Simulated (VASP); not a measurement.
# CdSe (F-43m) in VASP: single point with PBE

Aim: the single point of CdSe with PBE.

Program: VASP 6.6.1. These are calculated values, not measurements. Logs are shortened: lines on timing, memory, paths and dates and some standing lists are left out, and cuts for length are marked.

## 1. The cell of the first run

The structure is cubic, space group F-43m (No. 216). The conventional cell has a = 6.077 Å, b = 6.077 Å, c = 6.077 Å, α = 90.00°, β = 90.00°, γ = 90.00°. Cd (site symmetry -43m) has 4 Se at 2.63 Å within 3.5 Å. Se (site symmetry -43m) has 4 Cd at 2.63 Å within 3.5 Å.

## 2. Single point, PBE

Input file INCAR:

```
SYSTEM = CdSe
PREC = Accurate
ENCUT = 500
EDIFF = 1E-6
ISMEAR = 0
SIGMA = 0.01
LREAL = .FALSE.
LASPH = .TRUE.
NELM = 120
ALGO = Normal
ISIF = 2
LWAVE = .FALSE.
LCHARG = .FALSE.
GGA = PE
NBANDS = 16
GGA_COMPAT = .FALSE.
```

Input file KPOINTS:

```
regular mesh
0
G
  6 6 6
  0 0 0
```

Input file POSCAR:

```
CdSe
1.0
    0.0000000000      3.0385000000      3.0385000000
    3.0385000000      0.0000000000      3.0385000000
    3.0385000000      3.0385000000      0.0000000000
Cd Se
1 1
Direct
    0.0000000000      0.0000000000      0.0000000000
    0.2500000000      0.2500000000      0.2500000000
```

Potentials or basis: VASP PAW PBE potentials, release 64 (Cd, Se).

On the command line:

```bash
$ cat potpaw_PBE.64/Cd/POTCAR potpaw_PBE.64/Se/POTCAR > POTCAR
$ mpirun -np 1 vasp_std > vasp.out
```

OUTCAR:

```text
SYSTEM = CdSe
   PREC = Accurate
   ENCUT = 500
   EDIFF = 1E-6
   ISMEAR = 0
   LREAL = .FALSE.
   LASPH = .TRUE.
   NELM = 120
   ISIF = 2
   GGA = PE

 ion  position               nearest neighbor table
   1  0.000  0.000  0.000-   2 2.63   2 2.63   2 2.63   2 2.63
   2  0.250  0.250  0.250-   1 2.63   1 2.63   1 2.63   1 2.63

  LATTYP: Found a face centered cubic cell.
 ALAT       =     6.0770000000

  Lattice vectors:

 A1 = (   0.0000000000,   3.0385000000,   3.0385000000)
 A2 = (   3.0385000000,   0.0000000000,   3.0385000000)
 A3 = (   3.0385000000,   3.0385000000,   0.0000000000)

Analysis of symmetry for initial positions (statically):
=====================================================================
 Subroutine PRICEL returns:
 Original cell was already a primitive cell.

 Routine SETGRP: Setting up the symmetry group for a
 face centered cubic supercell.

 Subroutine GETGRP returns: Found 24 space group operations
 (whereof 24 operations were pure point group operations)
 out of a pool of 48 trial point group operations.

The static configuration has the point symmetry T_d .

Analysis of symmetry for dynamics (positions and initial velocities):
=====================================================================
 Subroutine PRICEL returns:
 Original cell was already a primitive cell.

 Routine SETGRP: Setting up the symmetry group for a
 face centered cubic supercell.

 Subroutine GETGRP returns: Found 24 space group operations
 (whereof 24 operations were pure point group operations)
 out of a pool of 48 trial point group operations.

The dynamic configuration has the point symmetry T_d .

 Subroutine INISYM returns: Found 24 space group operations
 (whereof 24 operations are pure point group operations),
 and found     1 'primitive' translations

----------------------------------------------------------------------------------------

                                     Primitive cell

  volume of cell :      56.1058

  direct lattice vectors                    reciprocal lattice vectors
     0.000000000  3.038500000  3.038500000    -0.164554879  0.164554879  0.164554879
     3.038500000  0.000000000  3.038500000     0.164554879 -0.164554879  0.164554879
     3.038500000  3.038500000  0.000000000     0.164554879  0.164554879 -0.164554879

  length of vectors
     4.297087909  4.297087909  4.297087909     0.285017411  0.285017411  0.285017411

  position of ions in fractional coordinates (direct lattice)
     0.000000000  0.000000000  0.000000000
     0.250000000  0.250000000  0.250000000

  ion indices of the primitive-cell ions
   primitive index   ion index
                 1           1
                 2           2

----------------------------------------------------------------------------------------

 KPOINTS: regular mesh

Automatic generation of k-mesh.
 Grid dimensions read from file:
 generate k-points for:    6    6    6

 Generating k-lattice:

  Cartesian coordinates                     Fractional coordinates (reciprocal lattice)
    -0.027425813  0.027425813  0.027425813     0.166666667  0.000000000  0.000000000
     0.027425813 -0.027425813  0.027425813     0.000000000  0.166666667  0.000000000
     0.027425813  0.027425813 -0.027425813     0.000000000  0.000000000  0.166666667

  Length of vectors
     0.047502902  0.047502902  0.047502902

  Shift w.r.t. Gamma in fractional coordinates (k-lattice)
     0.000000000  0.000000000  0.000000000

 Subroutine IBZKPT returns following result:
 ===========================================

 Found     16 irreducible k-points:

 Following reciprocal coordinates:
            Coordinates               Weight
  0.000000  0.000000  0.000000      1.000000
  0.166667  0.000000  0.000000      8.000000
  0.333333  0.000000  0.000000      8.000000
  0.500000  0.000000  0.000000      4.000000
  0.166667  0.166667  0.000000      6.000000
  0.333333  0.166667  0.000000     24.000000
[... 8 lines left out ...]
 -0.333333  0.333333  0.166667     24.000000
 -0.333333  0.500000  0.166667     12.000000
   k-points           NKPTS =     16   k-points in BZ     NKDIM =     16   number of bands    NBANDS=     16
   number of dos      NEDOS =    301   number of ions     NIONS =      2
   total plane-waves  NPLWV =  32768
   dimension x,y,z NGX =    32 NGY =   32 NGZ =   32
   dimension x,y,z NGXF=    64 NGYF=   64 NGZF=   64
   ions per type =               1   1
   NGX,Y,Z   is equivalent  to a cutoff of  12.38, 12.38, 12.38 a.u.
   NGXF,Y,Z  is equivalent  to a cutoff of  24.76, 24.76, 24.76 a.u.
 SYSTEM =  CdSe
   PREC   = accura    normal or accurate (medium, high low for compatibility)
   ISTART =      0    job   : 0-new  1-cont  2-samecut
   ICHARG =      2    charge: 1-file 2-atom 10-const
   ISPIN  =      1    spin polarized calculation?
   LNONCOLLINEAR =      F non collinear calculations
   LSORBIT =      F    spin-orbit coupling
   LASPH  =      T    aspherical Exc in radial PAW
   ENCUT  =  500.0 eV  36.75 Ry    6.06 a.u.   7.83  7.83  7.83*2*pi/ulx,y,z
   NELM   =    120;   NELMIN=  2; NELMDL= -5     # of ELM steps
   EDIFF  = 0.1E-05   stopping-criterion for ELM
   LREAL  =      F    real-space projection
[... 7 lines left out ...]
   TEBEG  =    0.0;   TEEND  =   0.0 temperature during run
   PSTRESS=    0.0 pullay stress
   NELECT =      18.0000    total number of electrons
   NUPDOWN=      -1.0000    fix difference up-down
   EMIN   =  10.00;   EMAX   =-10.00  energy-range for DOS
   EFERMI =   0.00;   METHOD = LEGACY
   ISMEAR =     0;   SIGMA  =   0.01  broadening in eV -4-tet -1-fermi 0-gaus
   EFERMI_NEDOS =   21; number of points for ismear=-14 and -15
   IALGO  =     38    algorithm
   IMIX   =      4    mixing-type and parameters
     AMIX     =   0.40;   BMIX     =  1.00
     AMIX_MAG =   1.60;   BMIX_MAG =  1.00
  volume/ion in A,a.u.               =      28.05       189.31
  Fermi-wavevector in a.u.,A,eV,Ry     =   1.120718  2.117850 17.089044  1.256009
  Thomas-Fermi vector in A             =   2.257367
   LORBIT       =      0    0 simple, 1 ext, 2 COOP (PROOUT), +10 PAW based schemes
   GGA     = PE    functional components
   LHFCALC =     F    Hartree Fock is set to
   AEXX    =    0.0000 exact exchange contribution
   IVDW    =     0    specifies the selected vdW correction
   LEPSILON=     F    determine dielectric tensor
   LRPA    =     F    only Hartree local field effects (RPA)
 non-spin polarized calculation
 Gauss-broadening in eV      SIGMA  =   0.01
  energy-cutoff  :      500.00
  volume of cell :       56.11
 maximum number of plane-waves:      1458
   NGX = 15   NGY = 15   NGZ = 15

 number of electron      18.0000001 magnetization

 Free energy of the ion-electron system (eV)
  ---------------------------------------------------
  ext. energy  EPLUGINS =         0.00000000
  ---------------------------------------------------
  free energy    TOTEN  =        -5.45955185 eV

  energy without entropy =       -5.45955185  energy(sigma->0) =       -5.45955185

 E-fermi :   1.0904     XC(G=0):  -8.8966

 val. band max:        0.9665190835   @ k =   0.0000   0.0000   0.0000
 cond. band min:       1.5791790242   @ k =   0.0000   0.0000   0.0000
 fundamental gap:      0.6126599407
 Fermi energy:         1.0903506858

 k-point     1 :       0.0000    0.0000    0.0000
  band No.  band energies     occupation
      1     -11.6415      2.00000
      2      -6.9807      2.00000
      3      -6.9807      2.00000
      4      -6.9807      2.00000
      5      -6.6037      2.00000
      6      -6.6037      2.00000
[... 8 lines left out ...]
     15      12.0710      0.00000
     16      12.0710      0.00000

 k-point     2 :       0.1667    0.0000    0.0000
  band No.  band energies     occupation
      1     -11.5491      2.00000
      2      -6.9517      2.00000
      3      -6.9517      2.00000
      4      -6.8925      2.00000
      5      -6.6045      2.00000
      6      -6.6045      2.00000
[... 8 lines left out ...]
     15      11.0987      0.00000
     16      11.5030      0.00000

 k-point     3 :       0.3333    0.0000    0.0000
  band No.  band energies     occupation
      1     -11.3612      2.00000
      2      -6.9034      2.00000
      3      -6.9034      2.00000
      4      -6.5936      2.00000
      5      -6.5936      2.00000
      6      -6.5893      2.00000
[... 8 lines left out ...]
     15      11.5345      0.00000
     16      11.5345      0.00000

 k-point     4 :       0.5000    0.0000    0.0000
  band No.  band energies     occupation
      1     -11.2664      2.00000
      2      -6.8860      2.00000
      3      -6.8860      2.00000
      4      -6.5798      2.00000
      5      -6.5798      2.00000
      6      -6.3063      2.00000
[... 8 lines left out ...]
     15      13.1233      0.00000
     16      13.1233      0.00000

 k-point     5 :       0.1667    0.1667    0.0000
  band No.  band energies     occupation
      1     -11.5185      2.00000
      2      -6.9217      2.00000
      3      -6.9217      2.00000
      4      -6.9053      2.00000
      5      -6.6208      2.00000
      6      -6.5889      2.00000
[... 8 lines left out ...]
     15      12.3057      0.00000
     16      12.7121      0.00000

 k-point     6 :       0.3333    0.1667    0.0000
  band No.  band energies     occupation
      1     -11.3630      2.00000
      2      -6.8879      2.00000
      3      -6.8651      2.00000
      4      -6.7205      2.00000
      5      -6.5786      2.00000
      6      -6.5760      2.00000
[... 8 lines left out ...]
     15      12.4732      0.00000
     16      12.8091      0.00000
[... 115 lines left out ...]
 k-point    13 :       0.5000    0.5000    0.0000
  band No.  band energies     occupation
      1     -11.1484      2.00000
      2      -6.7894      2.00000
      3      -6.7170      2.00000
      4      -6.7170      2.00000
      5      -6.5445      2.00000
      6      -6.2409      2.00000
[... 8 lines left out ...]
     15      13.3713      0.00000
     16      14.3465      0.00000

 k-point    14 :       0.5000    0.3333    0.1667
  band No.  band energies     occupation
      1     -11.2398      2.00000
      2      -6.8334      2.00000
      3      -6.8254      2.00000
      4      -6.6727      2.00000
      5      -6.5770      2.00000
      6      -6.3635      2.00000
[... 8 lines left out ...]
     15      13.1293      0.00000
     16      14.0673      0.00000

 k-point    15 :      -0.3333    0.3333    0.1667
  band No.  band energies     occupation
      1     -11.1788      2.00000
      2      -6.8267      2.00000
      3      -6.7986      2.00000
      4      -6.6355      2.00000
      5      -6.5927      2.00000
      6      -6.1700      2.00000
[... 8 lines left out ...]
     15      12.8843      0.00000
     16      13.9961      0.00000

 k-point    16 :      -0.3333    0.5000    0.1667
  band No.  band energies     occupation
      1     -11.1491      2.00000
      2      -6.7932      2.00000
      3      -6.7715      2.00000
      4      -6.6672      2.00000
      5      -6.5759      2.00000
      6      -6.1437      2.00000
[... 8 lines left out ...]
     15      13.8188      0.00000
     16      13.9330      0.00000

------------------------ aborting loop because EDIFF is reached ----------------------------------------

  FORCE on cell =-STRESS in cart. coord.  units (eV):
  Direction    XX          YY          ZZ          XY          YZ          ZX
  --------------------------------------------------------------------------------------
  -------------------------------------------------------------------------------------
  Total        1.1661656      1.1661656      1.1661656     -0.0000000      0.0000000      0.0000000
  in kB       33.3014454     33.3014454     33.3014454     -0.0000000      0.0000000      0.0000000
  external PRESSURE =      33.3014454 kB  Pullay stress =       0.0000000 kB

 VOLUME and BASIS-vectors are now :
 -----------------------------------------------------------------------------
  energy-cutoff  :      500.00
  volume of cell :       56.11
      direct lattice vectors                 reciprocal lattice vectors
     0.000000000  3.038500000  3.038500000    -0.164554879  0.164554879  0.164554879
     3.038500000  0.000000000  3.038500000     0.164554879 -0.164554879  0.164554879
     3.038500000  3.038500000  0.000000000     0.164554879  0.164554879 -0.164554879

 POSITION                                       TOTAL-FORCE (eV/Angst)
 -----------------------------------------------------------------------------------
      0.00000      0.00000      0.00000         0.000000     -0.000000     -0.000000
      1.51925      1.51925      1.51925        -0.000000      0.000000      0.000000
 -----------------------------------------------------------------------------------
    total drift:                                0.000000      0.000000      0.000000

  FREE ENERGIE OF THE ION-ELECTRON SYSTEM (eV)
  ---------------------------------------------------
  free  energy   TOTEN  =        -5.4595518458 eV

  energy  without entropy=       -5.4595518458  energy(sigma->0) =       -5.45955185
```

Wall time 8.6 s (1 thread of Intel Xeon 8481C, shared host); peak memory 0.18 GiB.

Results:

| Item | Value |
| --- | --- |
| Free energy | -5.4596 eV |
| Pressure | 3.3 GPa |
| Band gap on the k mesh | 0.61 eV |

Caveat: the cell stands under pressure; semilocal functionals underestimate gaps, and a narrow one can read as zero.
